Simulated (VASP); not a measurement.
# Al (Fm-3m) in VASP: notebook, part 2 of 2

VASP 6.6.1. Earlier steps stand in the parts before.

## (3) Single point, LDA

Contents of INCAR:

```
SYSTEM = Al
PREC = Accurate ; ENCUT = 520
EDIFF = 1E-6 ; ISMEAR = -1
SIGMA = 0.08 ; LREAL = .FALSE.
LASPH = .TRUE. ; NELM = 60
ALGO = Normal ; ISIF = 2
LWAVE = .FALSE. ; LCHARG = .FALSE.
GGA = CA ; NBANDS = 10
```

Contents of KPOINTS:

```
regular mesh
0
G
  14 10 14
  0 0 0
```

Contents of POSCAR:

```
Al
1.0
   -1.9915896829      1.9915896829      0.0000000000
    0.0000000000      0.0000000000      3.9831793658
    1.9915896829      1.9915896829      0.0000000000
Al
2
Direct
    0.0000000000      0.0000000000      0.0000000000
    0.5000000000      0.5000000000      0.5000000000
```

Potentials or basis: VASP PAW LDA potentials, release 64 (Al).

Started as:

```sh
> cat potpaw_LDA.64/Al/POTCAR > POTCAR
> mpirun -np 1 vasp_std > vasp.out
```

OUTCAR:

```text
SYSTEM = Al
   PREC = Accurate
   ENCUT = 520
   EDIFF = 1E-6
   ISMEAR = -1
   LREAL = .FALSE.
   LASPH = .TRUE.
   NELM = 60
   ISIF = 2
   GGA = CA

 ion  position               nearest neighbor table
   1  0.000  0.000  0.000-   2 2.82   2 2.82   2 2.82   2 2.82   2 2.82   2 2.82   2 2.82   2 2.82

   2  0.500  0.500  0.500-   1 2.82   1 2.82   1 2.82   1 2.82   1 2.82   1 2.82   1 2.82   1 2.82

  LATTYP: Found a simple tetragonal cell.
 ALAT       =     2.8165331402
 C/A-ratio  =     1.4142135624

  Lattice vectors:

 A1 = (   1.9915896829,  -1.9915896829,   0.0000000000)
 A2 = (   1.9915896829,   1.9915896829,   0.0000000000)
 A3 = (   0.0000000000,   0.0000000000,   3.9831793658)

Analysis of symmetry for initial positions (statically):
=====================================================================
 Subroutine PRICEL returns following result:

  LATTYP: Found a face centered cubic cell.
 ALAT       =     3.9831793658

  Lattice vectors:

 A1 = (   1.9915896829,   0.0000000000,   1.9915896829)
 A2 = (   1.9915896829,   1.9915896829,   0.0000000000)
 A3 = (   0.0000000000,   1.9915896829,   1.9915896829)

   2 primitive cells build up your supercell.

 Routine SETGRP: Setting up the symmetry group for a
 simple tetragonal supercell.

 Subroutine GETGRP returns: Found 16 space group operations
 (whereof 16 operations were pure point group operations)
 out of a pool of 16 trial point group operations.

The static configuration has the point symmetry D_4h.

Analysis of symmetry for dynamics (positions and initial velocities):
=====================================================================
 Subroutine PRICEL returns following result:

  LATTYP: Found a face centered cubic cell.
 ALAT       =     3.9831793658

  Lattice vectors:

 A1 = (   1.9915896829,   0.0000000000,   1.9915896829)
 A2 = (   1.9915896829,   1.9915896829,   0.0000000000)
 A3 = (   0.0000000000,   1.9915896829,   1.9915896829)

   2 primitive cells build up your supercell.

 Routine SETGRP: Setting up the symmetry group for a
 simple tetragonal supercell.

 Subroutine GETGRP returns: Found 16 space group operations
 (whereof 16 operations were pure point group operations)
 out of a pool of 16 trial point group operations.

The dynamic configuration has the point symmetry D_4h.

 Subroutine INISYM returns: Found 16 space group operations
 (whereof 16 operations are pure point group operations),
 and found     2 'primitive' translations

----------------------------------------------------------------------------------------

                                     Primitive cell

  volume of cell :      15.7990

  direct lattice vectors                    reciprocal lattice vectors
     1.991589683  0.000000000  1.991589683     0.251055729 -0.251055729  0.251055729
     1.991589683  1.991589683  0.000000000     0.251055729  0.251055729 -0.251055729
     0.000000000  1.991589683  1.991589683    -0.251055729  0.251055729  0.251055729

  length of vectors
     2.816533140  2.816533140  2.816533140     0.434841278  0.434841278  0.434841278

  position of ions in fractional coordinates (direct lattice)
     0.000000000  0.000000000  0.000000000

  ion indices of the primitive-cell ions
   primitive index   ion index
[... 33 lines left out ...]
  0.214286  0.000000  0.000000      4.000000
  0.285714  0.000000  0.000000      4.000000
  0.357143  0.000000  0.000000      4.000000
[... 16 lines left out ...]
  0.428571  0.200000  0.000000      8.000000
  0.500000  0.200000  0.000000      4.000000
 [... further k-points ...]
   k-points           NKPTS =    216   k-points in BZ     NKDIM =    216   number of bands    NBANDS=     10
   number of dos      NEDOS =    301   number of ions     NIONS =      2
   total plane-waves  NPLWV =  17280
   dimension x,y,z NGX =    24 NGY =   30 NGZ =   24
   dimension x,y,z NGXF=    48 NGYF=   60 NGZF=   48
   ions per type =               2
   NGX,Y,Z   is equivalent  to a cutoff of  14.17, 12.52, 14.17 a.u.
   NGXF,Y,Z  is equivalent  to a cutoff of  28.33, 25.04, 28.33 a.u.
 SYSTEM =  Al
   PREC   = accura    normal or accurate (medium, high low for compatibility)
   ISTART =      0    job   : 0-new  1-cont  2-samecut
   ICHARG =      2    charge: 1-file 2-atom 10-const
   ISPIN  =      1    spin polarized calculation?
   LNONCOLLINEAR =      F non collinear calculations
   LSORBIT =      F    spin-orbit coupling
   LASPH  =      T    aspherical Exc in radial PAW
   ENCUT  =  520.0 eV  38.22 Ry    6.18 a.u.   5.24  7.41  5.24*2*pi/ulx,y,z
   NELM   =     60;   NELMIN=  2; NELMDL= -5     # of ELM steps
   EDIFF  = 0.1E-05   stopping-criterion for ELM
   LREAL  =      F    real-space projection
   EDIFFG = 0.1E-04   stopping-criterion for IOM
   NSW    =      0    number of steps for IOM
   IBRION =     -1    ionic relax: 0-MD 1-quasi-New 2-CG
   NFREE  =      0    steps in history (QN), initial steepest desc. (CG)
   ISIF   =      2    stress and relaxation
   ISYM   =      2    0-nonsym 1-usesym 2-fastsym
   POTIM  = 0.5000    time-step for ionic-motion
   TEBEG  =    0.0;   TEEND  =   0.0 temperature during run
   PSTRESS=    0.0 pullay stress
   NELECT =       6.0000    total number of electrons
   NUPDOWN=      -1.0000    fix difference up-down
   EMIN   =  10.00;   EMAX   =-10.00  energy-range for DOS
   EFERMI =   0.00;   METHOD = LEGACY
   ISMEAR =    -1;   SIGMA  =   0.08  broadening in eV -4-tet -1-fermi 0-gaus
   EFERMI_NEDOS =   21; number of points for ismear=-14 and -15
   IALGO  =     38    algorithm
   IMIX   =      4    mixing-type and parameters
     AMIX     =   0.40;   BMIX     =  1.00
     AMIX_MAG =   1.60;   BMIX_MAG =  1.00
  volume/ion in A,a.u.               =      15.80       106.62
  Fermi-wavevector in a.u.,A,eV,Ry     =   0.940962  1.778160 12.046725  0.885409
  Thomas-Fermi vector in A             =   2.068426
   LORBIT       =      0    0 simple, 1 ext, 2 COOP (PROOUT), +10 PAW based schemes
   GGA     = CA    functional components
   LHFCALC =     F    Hartree Fock is set to
   AEXX    =    0.0000 exact exchange contribution
   IVDW    =     0    specifies the selected vdW correction
   LEPSILON=     F    determine dielectric tensor
   LRPA    =     F    only Hartree local field effects (RPA)
 non-spin polarized calculation
  energy-cutoff  :      520.00
  volume of cell :       31.60
 maximum number of plane-waves:       888
 NGX is ok and might be reduce to    24

 number of electron       6.0000000 magnetization

 Free energy of the ion-electron system (eV)
  ---------------------------------------------------
  ext. energy  EPLUGINS =         0.00000000
  ---------------------------------------------------
  free energy    TOTEN  =        -8.38735753 eV

  energy without entropy =       -8.36989425  energy(sigma->0) =       -8.37862589

 E-fermi :   8.2587     XC(G=0): -10.5055

 val. band max:        8.2485398453   @ k =   0.1429   0.1000   0.0000
 cond. band min:       8.2595139181   @ k =   0.2143   0.0000   0.1429
 fundamental gap:      0.0109740728
 Fermi energy:         8.2587469667

 k-point     1 :       0.0000    0.0000    0.0000
  band No.  band energies     occupation
      1      -3.1534      2.00000
      2       5.2458      2.00000
      3       6.6270      2.00000
      4      13.5543      0.00000
      5      13.9872      0.00000
      6      13.9872      0.00000
      7      17.6173      0.00000
      8      21.0567      0.00000
      9      21.0567      0.00000
     10      21.0576      0.00000
[... 287 lines left out ...]
 k-point    24 :       0.5000    0.2000    0.0000
  band No.  band energies     occupation
      1       1.7800      2.00000
      2       1.7800      2.00000
      3       7.0682      2.00000
      4       7.0682      2.00000
      5      14.1207      0.00000
      6      14.1207      0.00000
      7      18.2498      0.00000
      8      18.2498      0.00000
      9      20.2298      0.00000
     10      20.2298      0.00000

 [... further k-points ...]

------------------------ aborting loop because EDIFF is reached ----------------------------------------

  FORCE on cell =-STRESS in cart. coord.  units (eV):
  Direction    XX          YY          ZZ          XY          YZ          ZX
  --------------------------------------------------------------------------------------
  -------------------------------------------------------------------------------------
  Total        0.0639547      0.0639547     -0.0905734      0.0000000      0.0000000      0.0000000
  in kB        3.2428251      3.2428251     -4.5925245      0.0000000      0.0000000      0.0000000
  external PRESSURE =       0.6310419 kB  Pullay stress =       0.0000000 kB

 VOLUME and BASIS-vectors are now :
 -----------------------------------------------------------------------------
  energy-cutoff  :      520.00
  volume of cell :       31.60
      direct lattice vectors                 reciprocal lattice vectors
    -1.991589683  1.991589683  0.000000000    -0.251055729  0.251055729  0.000000000
     0.000000000  0.000000000  3.983179366     0.000000000  0.000000000  0.251055729
     1.991589683  1.991589683  0.000000000     0.251055729  0.251055729  0.000000000

 POSITION                                       TOTAL-FORCE (eV/Angst)
 -----------------------------------------------------------------------------------
      0.00000      0.00000      0.00000         0.000000      0.000000      0.000000
      0.00000      1.99159      1.99159        -0.000000     -0.000000      0.000000
 -----------------------------------------------------------------------------------
    total drift:                                0.000000      0.000000     -0.000000

  FREE ENERGIE OF THE ION-ELECTRON SYSTEM (eV)
  ---------------------------------------------------
  free  energy   TOTEN  =        -8.3873575279 eV

  energy  without entropy=       -8.3698942502  energy(sigma->0) =       -8.37862589
```

stdout:

```text
POSCAR found type information on POSCAR Al
 POSCAR found :  1 types and       2 ions
 scaLAPACK will be used
 LDA part: xc-table for (Slater(with rela. corr.)+CA(PZ))
 , standard interpolation
 POSCAR, INCAR and KPOINTS ok, starting setup
 FFT: planning ... GRIDC
 FFT: planning ... GRID_SOFT
 FFT: planning ... GRID
 WAVECAR not read
 entering main loop
```

Wall time 17 s (1 thread of AMD EPYC 9R45 (Zen 5), shared host); peak memory 0.14 GiB.

The run converged, but its numbers aren't listed here, since they failed a check.

## (4) Relaxation of cell and atoms, LDA

Contents of INCAR:

```
ALGO = Normal ; EDIFF = 1E-6
EDIFFG = -0.005 ; ENCUT = 600
IBRION = 2 ; ISIF = 3
ISMEAR = -1 ; LASPH = True
LCHARG = False ; LREAL = False
LWAVE = False ; NELM = 100
NSW = 60 ; PREC = Accurate
SIGMA = 0.08
```

Contents of KPOINTS:

```
k-points
0
Gamma
  19 19 19
```

Contents of POSCAR:

```
Al
1.0
    0.0000000000      1.9915896829      1.9915896829
    1.9915896829      0.0000000000      1.9915896829
    1.9915896829      1.9915896829      0.0000000000
Al
1
Direct
    0.0000000000      0.0000000000      0.0000000000
```

Started as:

```sh
> cat potpaw_LDA.64/Al/POTCAR > POTCAR
> mpirun -np 1 vasp_std > vasp.out
```

Run time: 8.2 s. Hardware: 1 thread of AMD EPYC 9R45 (Zen 5), shared host; peak memory 0.11 GiB.

The run converged. Its results:

- Free energy: -4.1924 eV
- Relaxed volume: 15.82 Å³/atom
- Relaxed cell: a = 2.818 Å, b = 2.818 Å, c = 2.818 Å, α = 60.00°, β = 60.00°, γ = 60.00°
- Space group after relaxing (to 0.1 Å): Fm-3m (No. 225)
- Energy gained by relaxing: 0.0 meV/atom
- Ionic steps: 2
- Pressure after relaxing: 0.0 GPa
- Band gap on the k mesh: zero (an odd number of electrons rules out a gap without spin polarisation)

Final structure:
```
Al
1.0
     0.00000    1.99252    1.99252
     1.99252    0.00000    1.99252
     1.99252    1.99252    0.00000
Al
1
Direct
  0.00000 0.00000 0.00000
```

Levels at points of the mesh, in eV from the Fermi level:
```
           k point  band 1  band 2  band 3  band 4  band 5
(0.00, 0.00, 0.00)  -11.41   12.79   12.79   12.79   14.43
```

The gap in the log of VASP goes by the Fermi energy; the results here count the filled bands.